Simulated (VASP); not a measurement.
Wanted: the native input for a VASP 6.6.1 run.

```
Task                               : G0W0 quasiparticle levels
Functional                         : HSE06
Potentials or basis                : VASP PAW PBE potentials, release 64 (Al_GW, N_GW)
Cutoff                             : 500 eV
k mesh                             : 6 × 6 × 6
Occupations                        : gaussian, width 0.01 eV
Spin                               : no spin polarisation
Dipole correction                  : no
GW scheme                          : G0W0
GW iterations                      : 1
Cutoff of the response function    : 180
Frequency points                   : 96
Empty bands                        : 114
Grid for exact exchange (PRECFOCK) : Fast
Further INCAR settings             : ALGO = EVGW0; EDIFF = 1e-08; NBANDS = 118
Share of exact exchange            : 0.25
Screening parameter                : 0.2 1/Å
```

AlN:

```
Al N
1.0
     0.00000    2.18488    2.18488
     2.18488    0.00000    2.18488
     2.18488    2.18488    0.00000
Al N
1 1
Direct
  0.00000 0.00000 0.00000
  0.25000 0.25000 0.25000
```

One way to write it, as run:

POSCAR

```
AlN
1.0
    0.0000000000      2.1848764125      2.1848764125
    2.1848764125      0.0000000000      2.1848764125
    2.1848764125      2.1848764125      0.0000000000
Al N
1 1
Direct
    0.0000000000      0.0000000000      0.0000000000
    0.2500000000      0.2500000000      0.2500000000
```

INCAR.step1

```
SYSTEM = AlN
  PREC = Accurate
  ENCUT = 500
  EDIFF = 1E-5
  ISMEAR = 0
  SIGMA = 0.02
  LREAL = .FALSE.
  LASPH = .TRUE.
  NELM = 60
  ALGO = Normal
  ISIF = 2
  LWAVE = .TRUE.
  LCHARG = .FALSE.
  GGA = PE
```

INCAR.step2

```
SYSTEM = AlN
  PREC = Accurate
  ENCUT = 500
  EDIFF = 1E-8
  ISMEAR = 0
  SIGMA = 0.01
  LREAL = .FALSE.
  LASPH = .TRUE.
  NELM = 60
  ALGO = Normal
  LWAVE = .TRUE.
  LCHARG = .FALSE.
  GGA = PE
  LHFCALC = .TRUE.
  HFSCREEN = 0.2
  PRECFOCK = Normal
  ISTART = 1
```

INCAR.step3

```
SYSTEM = AlN
  PREC = Accurate
  ENCUT = 500
  EDIFF = 1E-8
  ISMEAR = 0
  SIGMA = 0.01
  LREAL = .FALSE.
  LASPH = .TRUE.
  NELM = 1
  ALGO = Exact
  LWAVE = .TRUE.
  LCHARG = .FALSE.
  GGA = PE
  LHFCALC = .TRUE.
  HFSCREEN = 0.2
  PRECFOCK = Normal
  ISTART = 1
  NBANDS = 118
  LOPTICS = .TRUE.
```

INCAR.step4

```
SYSTEM = AlN
  PREC = Accurate
  ENCUT = 500
  EDIFF = 1E-8
  ISMEAR = 0
  SIGMA = 0.01
  LREAL = .FALSE.
  LASPH = .TRUE.
  ALGO = EVGW0
  LWAVE = .FALSE.
  LCHARG = .FALSE.
  GGA = PE
  LHFCALC = .TRUE.
  HFSCREEN = 0.2
  PRECFOCK = Fast
  ISTART = 1
  NELMGW = 1
  NBANDS = 118
  ENCUTGW = 180.0
  NOMEGA = 96
  NBANDSGW = 12
  OMEGAMAX = 20
```

KPOINTS

```
Automatic mesh
0
G
  6 6 6
  0 0 0
```

Potentials or basis: VASP PAW PBE potentials, release 64 (Al_GW, N_GW).

The run is started by

```console
$ cat potpaw_PBE.64/Al_GW/POTCAR potpaw_PBE.64/N_GW/POTCAR > POTCAR
$ cp INCAR.step1 INCAR
$ mpirun -np 1 vasp_std > vasp.out
$ cp INCAR.step2 INCAR
$ mpirun -np 1 vasp_std > vasp.out
$ cp INCAR.step3 INCAR
$ mpirun -np 1 vasp_std > vasp.out
$ cp INCAR.step4 INCAR
$ mpirun -np 1 vasp_std > vasp.out
```

It gave:

```yaml
Quasiparticle_gap: 5.32 eV
Least_direct_quasiparticle_gap: 6.46 eV
Band_gap_of_the_starting_levels_on_the_mesh: 4.57 eV
Least_direct_gap_of_the_starting_levels_on_the_mesh: 5.57 eV
```

Caveat: the k points lie up to 0.42 Å⁻¹ apart; bands, screening cutoff and mesh are small and nothing is extrapolated, so the quasiparticle values aren't converged; the structure was generated, so it needn't be the stable form of AlN.

Run time: 33 min on 1 thread of Intel(R) Xeon(R) 6975P-C (Granite Rapids), on a shared host, peak memory 0.57 GiB.
